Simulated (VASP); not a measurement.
**C: single point with PBE**

The system is C.

```
C
1.0
     2.46638    0.00000    0.00000
    -1.23319    2.13594    0.00000
     0.00000    0.00000    8.38526
C
4
Direct
  0.00000 0.00000 0.25000
  0.00000 0.00000 0.75000
  0.33333 0.66667 0.25000
  0.66667 0.33333 0.75000
```

```yaml
Program: VASP 6.6.1
Task: single point
Functional: PBE
Potentials_or_basis: VASP PAW PBE potentials, release 64 (C)
Cutoff: 520 eV
k_mesh: 20 × 20 × 6
Occupations: gaussian, width 0.05 eV
Spin: no spin polarisation
Dipole_correction: no
k_mesh_for_the_DOS: 30 × 30 × 9
Occupations_for_the_DOS: tetrahedron
Further_INCAR_settings: ALGO = Normal; EDIFF = 1e-06
```

* Valence electrons inside the program's atomic spheres: C 2.65

Levels at points of the mesh, in eV from the Fermi level:
```
           k point  band 6  band 7  band 8  band 9  band 10  band 11
(0.00, 0.00, 0.00)   -3.04   -3.04   -3.04    3.13     6.60     8.30
(0.50, 0.00, 0.00)   -6.42   -2.44   -2.28    1.58     1.81     7.33
```

It took 3.4 min on 1 thread of Intel Xeon 8481C (shared host), peak memory 0.3 GiB.
